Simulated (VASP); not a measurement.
# AlO6 (Cmmm) in VASP: single point with PBE

Aim: the single point of AlO6 with PBE.

All numbers are computed with VASP 6.6.1; they aren't measurements. Logs are shortened: lines on timing, memory, paths and dates and some standing lists are left out, and cuts for length are marked.

## 1. The cell of the first run

Symmetry: Cmmm, No. 65, orthorhombic system. Conventional cell: a = 5.322 Å, b = 7.417 Å, c = 4.838 Å, α = 90.00°, β = 90.00°, γ = 90.00°. Within 2.4 Å of Al (site symmetry mmm) lie 4 O at 1.83 Å. O (site symmetry m) has 1 O at 1.37 Å and 1 Al at 1.83 Å within 1.9 Å. Within 1.6 Å of O (site symmetry 2mm) lie 1 O at 1.22 Å.

The cell was generated, and may not be a known phase.

## 2. Single point, PBE

INCAR reads:

```
PREC     = Accurate       # precision mode
ENCUT    = 600            # plane-wave cutoff, eV
EDIFF    = 1E-6           # SCF threshold, eV
ISMEAR   = 0              # smearing method
SIGMA    = 0.2            # smearing width, eV
LREAL    = False          # projectors in reciprocal space
LASPH    = True           # aspherical terms in the spheres
NELM     = 120            # most SCF steps
ALGO     = Normal         # electronic algorithm
ISIF     = 2              # what is computed and relaxed
LWAVE    = False          # write WAVECAR
LCHARG   = False          # write CHGCAR
GGA      = PE             # functional
NBANDS   = 28             # bands
GGA_COMPAT= False
```

KPOINTS reads:

```
regular mesh
0
Gamma
  4 4 4
```

POSCAR reads:

```
AlO6
1.0
    2.6610423547     -3.7084718284      0.0000000000
    2.6610423547      3.7084718284      0.0000000000
    0.0000000000      0.0000000000      4.8378597030
Al O
1 6
Direct
    0.5000000000      0.5000000000      0.0000000000
    0.9213315612      0.6047456469      0.0000000000
    0.0786684388      0.3952543531      0.0000000000
    0.3952543531      0.0786684388      0.0000000000
    0.6047456469      0.9213315612      0.0000000000
    0.1149375762      0.1149375762      0.5000000000
    0.8850624238      0.8850624238      0.5000000000
```

Potentials or basis: VASP PAW PBE potentials, release 64 (Al, O).

The run is started by

```sh
cat potpaw_PBE.64/Al/POTCAR potpaw_PBE.64/O/POTCAR > POTCAR
mpirun -np 1 vasp_std > vasp.out
```

OUTCAR:

```text
PREC = Accurate
   ENCUT = 600
   EDIFF = 1E-6
   ISMEAR = 0
   LREAL = False
   LASPH = True
   NELM = 120
   ISIF = 2
   GGA = PE

 ion  position               nearest neighbor table
   1  0.500  0.500  0.000-   2 1.83   3 1.83   4 1.83   5 1.83
   2  0.921  0.605  0.000-   3 1.37   1 1.83
   3  0.079  0.395  0.000-   2 1.37   1 1.83
   4  0.395  0.079  0.000-   5 1.37   1 1.83
   5  0.605  0.921  0.000-   4 1.37   1 1.83
   6  0.115  0.115  0.500-   7 1.22
   7  0.885  0.885  0.500-   6 1.22

  LATTYP: Found a base centered orthorhombic cell.
 ALAT       =     5.3220847094
 B/A-ratio  =     1.3936162353
 C/A-ratio  =     0.9090159152

  Lattice vectors:

 A1 = (   2.6610423547,  -3.7084718284,   0.0000000000)
 A2 = (   2.6610423547,   3.7084718284,   0.0000000000)
 A3 = (   0.0000000000,   0.0000000000,   4.8378597030)

Analysis of symmetry for initial positions (statically):
=====================================================================
 Subroutine PRICEL returns:
 Original cell was already a primitive cell.

 Routine SETGRP: Setting up the symmetry group for a
 base centered orthorhombic supercell.

 Subroutine GETGRP returns: Found  8 space group operations
 (whereof  8 operations were pure point group operations)
 out of a pool of  8 trial point group operations.

The static configuration has the point symmetry D_2h.

Analysis of symmetry for dynamics (positions and initial velocities):
=====================================================================
 Subroutine PRICEL returns:
 Original cell was already a primitive cell.

 Routine SETGRP: Setting up the symmetry group for a
 base centered orthorhombic supercell.

 Subroutine GETGRP returns: Found  8 space group operations
 (whereof  8 operations were pure point group operations)
 out of a pool of  8 trial point group operations.

The dynamic configuration has the point symmetry D_2h.

 Subroutine INISYM returns: Found  8 space group operations
 (whereof  8 operations are pure point group operations),
 and found     1 'primitive' translations

----------------------------------------------------------------------------------------

                                     Primitive cell

  volume of cell :      95.4839

  direct lattice vectors                    reciprocal lattice vectors
     2.661042355 -3.708471828  0.000000000     0.187896295 -0.134826425  0.000000000
     2.661042355  3.708471828  0.000000000     0.187896295  0.134826425  0.000000000
     0.000000000  0.000000000  4.837859703     0.000000000  0.000000000  0.206702976

  length of vectors
     4.564417785  4.564417785  4.837859703     0.231264314  0.231264314  0.206702976

  position of ions in fractional coordinates (direct lattice)
     0.500000000  0.500000000  0.000000000
     0.921331561  0.604745647  0.000000000
     0.078668439  0.395254353  0.000000000
     0.395254353  0.078668439  0.000000000
     0.604745647  0.921331561  0.000000000
     0.114937576  0.114937576  0.500000000
     0.885062424  0.885062424  0.500000000

  ion indices of the primitive-cell ions
   primitive index   ion index
                 1           1
                 2           2
                 3           3
                 4           4
                 5           5
                 6           6
                 7           7

----------------------------------------------------------------------------------------

 KPOINTS: regular mesh

Automatic generation of k-mesh.
 Grid dimensions read from file:
 generate k-points for:    4    4    4

 Generating k-lattice:

  Cartesian coordinates                     Fractional coordinates (reciprocal lattice)
     0.046974074 -0.033706606  0.000000000     0.250000000  0.000000000  0.000000000
     0.046974074  0.033706606  0.000000000     0.000000000  0.250000000  0.000000000
     0.000000000  0.000000000  0.051675744     0.000000000  0.000000000  0.250000000

  Length of vectors
     0.057816078  0.057816078  0.051675744

  Shift w.r.t. Gamma in fractional coordinates (k-lattice)
     0.000000000  0.000000000  0.000000000

 Subroutine IBZKPT returns following result:
 ===========================================

 Found     21 irreducible k-points:

 Following reciprocal coordinates:
            Coordinates               Weight
  0.000000  0.000000  0.000000      1.000000
  0.250000 -0.000000  0.000000      4.000000
  0.500000 -0.000000  0.000000      2.000000
  0.250000  0.250000  0.000000      2.000000
  0.500000  0.250000  0.000000      4.000000
 -0.250000  0.250000  0.000000      2.000000
[... 13 lines left out ...]
 -0.250000  0.250000  0.500000      2.000000
  0.500000  0.500000  0.500000      1.000000
   k-points           NKPTS =     21   k-points in BZ     NKDIM =     21   number of bands    NBANDS=     28
   number of dos      NEDOS =    301   number of ions     NIONS =      7
   total plane-waves  NPLWV =  51840
   dimension x,y,z NGX =    36 NGY =   36 NGZ =   40
   dimension x,y,z NGXF=    72 NGYF=   72 NGZF=   80
   ions per type =               1   6
   NGX,Y,Z   is equivalent  to a cutoff of  13.11, 13.11, 13.75 a.u.
   NGXF,Y,Z  is equivalent  to a cutoff of  26.22, 26.22, 27.49 a.u.
 SYSTEM =  unknown system
   PREC   = accura    normal or accurate (medium, high low for compatibility)
   ISTART =      0    job   : 0-new  1-cont  2-samecut
   ICHARG =      2    charge: 1-file 2-atom 10-const
   ISPIN  =      1    spin polarized calculation?
   LNONCOLLINEAR =      F non collinear calculations
   LSORBIT =      F    spin-orbit coupling
   LASPH  =      T    aspherical Exc in radial PAW
   ENCUT  =  600.0 eV  44.10 Ry    6.64 a.u.   9.12  9.12  9.66*2*pi/ulx,y,z
   NELM   =    120;   NELMIN=  2; NELMDL= -5     # of ELM steps
   EDIFF  = 0.1E-05   stopping-criterion for ELM
   LREAL  =      F    real-space projection
   EDIFFG = 0.1E-04   stopping-criterion for IOM
   NSW    =      0    number of steps for IOM
   IBRION =     -1    ionic relax: 0-MD 1-quasi-New 2-CG
   NFREE  =      0    steps in history (QN), initial steepest desc. (CG)
   ISIF   =      2    stress and relaxation
   ISYM   =      2    0-nonsym 1-usesym 2-fastsym
   POTIM  = 0.5000    time-step for ionic-motion
   TEBEG  =    0.0;   TEEND  =   0.0 temperature during run
   PSTRESS=    0.0 pullay stress
   NELECT =      39.0000    total number of electrons
   NUPDOWN=      -1.0000    fix difference up-down
   EMIN   =  10.00;   EMAX   =-10.00  energy-range for DOS
   EFERMI =   0.00;   METHOD = LEGACY
   ISMEAR =     0;   SIGMA  =   0.20  broadening in eV -4-tet -1-fermi 0-gaus
   EFERMI_NEDOS =   21; number of points for ismear=-14 and -15
   IALGO  =     38    algorithm
   IMIX   =      4    mixing-type and parameters
     AMIX     =   0.40;   BMIX     =  1.00
     AMIX_MAG =   1.60;   BMIX_MAG =  1.00
  volume/ion in A,a.u.               =      13.64        92.05
  Fermi-wavevector in a.u.,A,eV,Ry     =   1.214655  2.295366 20.073863  1.475387
  Thomas-Fermi vector in A             =   2.350068
   LORBIT       =      0    0 simple, 1 ext, 2 COOP (PROOUT), +10 PAW based schemes
   GGA     = PE    functional components
   LHFCALC =     F    Hartree Fock is set to
   AEXX    =    0.0000 exact exchange contribution
   IVDW    =     0    specifies the selected vdW correction
   LEPSILON=     F    determine dielectric tensor
   LRPA    =     F    only Hartree local field effects (RPA)
 non-spin polarized calculation
 Gauss-broadening in eV      SIGMA  =   0.20
  energy-cutoff  :      600.00
  volume of cell :       95.48
 maximum number of plane-waves:      3208
   NGX = 19   NGY = 19   NGZ = 19

 number of electron      38.9999997 magnetization

 Free energy of the ion-electron system (eV)
  ---------------------------------------------------
  ext. energy  EPLUGINS =         0.00000000
  ---------------------------------------------------
  free energy    TOTEN  =       -36.09860555 eV

  energy without entropy =      -35.95956623  energy(sigma->0) =      -36.02908589

 E-fermi :   0.9100     XC(G=0):  -8.4956

 val. band max:        0.8889365778   @ k =   0.2500  -0.0000   0.2500
 cond. band min:       0.9224735400   @ k =   0.5000   0.2500   0.2500
 fundamental gap:      0.0335369622
 Fermi energy:         0.9100278816

 k-point     1 :       0.0000    0.0000    0.0000
  band No.  band energies     occupation
      1     -25.4515      2.00000
      2     -22.6348      2.00000
      3     -21.8854      2.00000
      4     -14.9564      2.00000
      5     -14.0201      2.00000
      6     -13.1016      2.00000
[... 20 lines left out ...]
     27      10.1066      0.00000
     28      11.2252      0.00000

 k-point     2 :       0.2500   -0.0000    0.0000
  band No.  band energies     occupation
      1     -25.4490      2.00000
      2     -22.5242      2.00000
      3     -21.9922      2.00000
      4     -14.9067      2.00000
      5     -14.2557      2.00000
      6     -13.1338      2.00000
[... 20 lines left out ...]
     27      10.1101      0.00000
     28      11.1370      0.00000

 k-point     3 :       0.5000   -0.0000    0.0000
  band No.  band energies     occupation
      1     -25.4466      2.00000
      2     -22.2768      2.00000
      3     -22.2361      2.00000
      4     -14.7715      2.00000
      5     -14.5632      2.00000
      6     -13.1632      2.00000
[... 20 lines left out ...]
     27      10.2881      0.00000
     28      11.1581      0.00000

 k-point     4 :       0.2500    0.2500    0.0000
  band No.  band energies     occupation
      1     -25.4466      2.00000
      2     -22.3784      2.00000
      3     -22.1238      2.00000
      4     -15.3497      2.00000
      5     -13.7888      2.00000
      6     -13.1878      2.00000
[... 485 lines left out ...]
     27      10.0339      0.00000
     28      10.4212      0.00000

 k-point    20 :      -0.2500    0.2500    0.5000
  band No.  band energies     occupation
      1     -25.4439      2.00000
      2     -22.5010      2.00000
      3     -21.9945      2.00000
      4     -14.9725      2.00000
      5     -14.2899      2.00000
      6     -13.2141      2.00000
[... 20 lines left out ...]
     27       9.9813      0.00000
     28      10.3587      0.00000

 k-point    21 :       0.5000    0.5000    0.5000
  band No.  band energies     occupation
      1     -25.4418      2.00000
      2     -22.3448      2.00000
      3     -22.0969      2.00000
      4     -15.7167      2.00000
      5     -13.5360      2.00000
      6     -13.2312      2.00000
[... 20 lines left out ...]
     27       9.2013      0.00000
     28       9.8417      0.00000

------------------------ aborting loop because EDIFF is reached ----------------------------------------

  FORCE on cell =-STRESS in cart. coord.  units (eV):
  Direction    XX          YY          ZZ          XY          YZ          ZX
  --------------------------------------------------------------------------------------
  -------------------------------------------------------------------------------------
  Total        0.9802272      0.6015965      0.0948333      0.0000000      0.0000000      0.0000000
  in kB       16.4477801     10.0945238      1.5912606      0.0000000      0.0000000      0.0000000
  external PRESSURE =       9.3778549 kB  Pullay stress =       0.0000000 kB

 VOLUME and BASIS-vectors are now :
 -----------------------------------------------------------------------------
  energy-cutoff  :      600.00
  volume of cell :       95.48
      direct lattice vectors                 reciprocal lattice vectors
     2.661042355 -3.708471828  0.000000000     0.187896295 -0.134826425  0.000000000
     2.661042355  3.708471828  0.000000000     0.187896295  0.134826425  0.000000000
     0.000000000  0.000000000  4.837859703     0.000000000  0.000000000  0.206702976

 POSITION                                       TOTAL-FORCE (eV/Angst)
 -----------------------------------------------------------------------------------
      2.66104      0.00000      0.00000         0.000000      0.000000      0.000000
      4.06096     -1.17405      0.00000        -0.008370      0.292982     -0.000000
      1.26113      1.17405      0.00000         0.008370     -0.292982      0.000000
      1.26113     -1.17405      0.00000         0.008370      0.292982      0.000000
      4.06096      1.17405      0.00000        -0.008370     -0.292982     -0.000000
      0.61171      0.00000      2.41893         1.039347      0.000000      0.000000
      4.71038      0.00000      2.41893        -1.039347      0.000000      0.000000
 -----------------------------------------------------------------------------------
    total drift:                               -0.000000      0.000000     -0.000000

  FREE ENERGIE OF THE ION-ELECTRON SYSTEM (eV)
  ---------------------------------------------------
  free  energy   TOTEN  =       -36.0986055500 eV

  energy  without entropy=      -35.9595662316  energy(sigma->0) =      -36.02908589
```

Wall time 75 s (1 thread of Intel Xeon 8481C, shared host); peak memory 0.24 GiB.

Results:

| Property | Result |
| --- | --- |
| Free energy | -36.0986 eV |
| Pressure | 0.9 GPa |
| Largest force | 1.039 eV/Å |
| Band gap on the k mesh | zero (an odd number of electrons rules out a gap without spin polarisation) |

Forces on the atoms (eV/Å):
```
Al   0.000  0.000  0.000
O   -0.008  0.293  0.000
O    0.008 -0.293  0.000
O    0.008  0.293  0.000
O   -0.008 -0.293  0.000
O    1.039  0.000  0.000
O   -1.039  0.000  0.000
```

Stress tensor (GPa, compression positive):
```
1.64 0.00 0.00
0.00 1.01 0.00
0.00 0.00 0.16
```

Caveat: the k points lie up to 0.36 Å⁻¹ apart, too coarse for converged energies and pressures of a metal; the standard files for N, O and F lose accuracy on very short bonds; an odd number of electrons without spin polarisation forces a metal; a magnetic or distorted state may lie lower.

The gap in the log of VASP goes by the Fermi energy; the results here count the filled bands.